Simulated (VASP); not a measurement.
Set up this calculation in VASP 6.6.1, as the native input.

| Quantity | Value |
| --- | --- |
| Task | single point |
| Functional | PBE |
| Dispersion | D3(BJ) |
| Potentials or basis | VASP PAW PBE potentials, release 64 (S, Zr_sv) |
| Cutoff | 400 eV |
| k mesh | 12 × 12 × 1 |
| Occupations | gaussian, width 0.04 eV |
| Spin | no spin polarisation |
| Dipole correction | yes |
| Further INCAR settings | ALGO = Normal; EDIFF = 1e-06; NBANDS = 19; NELMDL = -8 |

The structure of ZrS2 lies in POSCAR:

```
ZrS2
1.0
    3.6564276499      0.0000000000      0.0000000000
   -1.8282138249      3.1665592319      0.0000000000
    0.0000000000      0.0000000000     24.0600000000
S Zr
2 1
Direct
    0.0000000000      0.0000000000      0.5607663945
    0.6666666667      0.3333333333      0.6815611901
    0.3333333333      0.6666666667      0.6211104816
```

The input as run:

INCAR

```
SYSTEM = ZrS2
  ALGO = Normal
  DIPOL = 0.5 0.5 0.621
  EDIFF = 1E-6
  ENCUT = 400
  GGA = PE
  GGA_COMPAT = .False.
  IDIPOL = 3
  ISIF = 2
  ISMEAR = 0
  IVDW = 12
  LASPH = .True.
  LCHARG = .False.
  LDIPOL = .True.
  LREAL = .False.
  LWAVE = .False.
  NBANDS = 19
  NELM = 120
  NELMDL = -8
  PREC = Accurate
  SIGMA = 0.04
```

KPOINTS

```
k-points
0
Gamma
  12 12 1
  0 0 0
```

Potentials or basis: VASP PAW PBE potentials, release 64 (S, Zr_sv).

Run with:

```console
$ cat potpaw_PBE.64/S/POTCAR potpaw_PBE.64/Zr_sv/POTCAR > POTCAR
$ mpirun -np 1 vasp_std > vasp.out
```

It gave:

```
Largest force              : 0.041 eV/Å
Band gap on the k mesh     : 1.13 eV (least direct gap 1.69 eV)
Dispersion energy per atom : -0.245 eV
```

Run time: 93 s on 1 thread of Intel(R) Xeon(R) Processor (Emerald Rapids) (shared host), peak memory 0.32 GiB.
